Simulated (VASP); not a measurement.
A run of VASP 6.6.1 is set up as follows.

File INCAR:

```
SYSTEM = HfIBr
PREC     = Accurate       ! precision mode
ENCUT    = 520            ! plane-wave cutoff, eV
EDIFF    = 1E-7           ! SCF threshold, eV
ISMEAR   = 0              ! smearing method
SIGMA    = 0.1            ! smearing width, eV
LREAL    = .FALSE.        ! projectors in reciprocal space
LASPH    = .TRUE.         ! aspherical terms in the spheres
NELM     = 100            ! most SCF steps
ALGO     = Normal         ! electronic algorithm
ISIF     = 2              ! what is computed and relaxed
LWAVE    = .FALSE.        ! write WAVECAR
LCHARG   = .FALSE.        ! write CHGCAR
LDIPOL   = .TRUE.       
IDIPOL   = 3            
DIPOL    = 0.5 0.5 0.500
GGA      = PE             ! functional
IVDW     = 12             ! dispersion correction
IBRION   = 2              ! ionic algorithm
NSW      = 60             ! ionic steps
EDIFFG   = -0.01          ! ionic threshold
LUSENCCL = .FALSE.
```

Contents of KPOINTS:

```
regular mesh
0
G
  15 15 1
  0 0 0
```

File POSCAR:

```
HfIBr
1.0
    3.4683095274      0.0000000000      0.0000000000
   -1.7341547637      3.0649430193      0.0000000000
    0.0000000000      0.0000000000     32.0000000000
Hf Br I
1 1 1
Direct
    0.0000000000      0.0000000000      0.5019604540
    0.3333333333      0.6666666667      0.5607787293
    0.6666666667      0.3333333333      0.4372608166
```

Potentials or basis: VASP PAW PBE potentials, release 64 (Hf_pv, Br, I).

Run with:

```sh
$ cat potpaw_PBE.64/Hf_pv/POTCAR potpaw_PBE.64/Br/POTCAR potpaw_PBE.64/I/POTCAR > POTCAR
$ mpirun -np 1 vasp_std > vasp.out
```

Q: Predict the band gap on the k mesh.

A: Zero (bands 12 and 13 overlap by 0.33 eV).

Q: Predict the dispersion energy per atom.

A: -0.288 eV.

The path:
```csv
step,energy change (eV),largest force (eV/Å),pressure (GPa)
1,0.0000,0.0842,0.26
2,-0.0005,0.0563,0.24
3,-0.0009,0.0387,0.18
4,-0.0010,0.0306,0.18
5,-0.0011,0.0222,0.19
6,-0.0011,0.0235,0.19
7,-0.0011,0.0105,0.19
8,-0.0011,0.0032,0.20
```

Caveat: the cell differs from its parent crystal (strain along x -0.020); spin-orbit coupling is left out, which moves the levels of the heavy elements.

Time and hardware: the PBE+D3(BJ) relaxation behind this (3 atoms in its input) took 11 min of wall time on one NVIDIA H100 GPU, with one MPI rank of AMD EPYC 7R13 (Zen 3). The host and GPU were shared with other jobs.
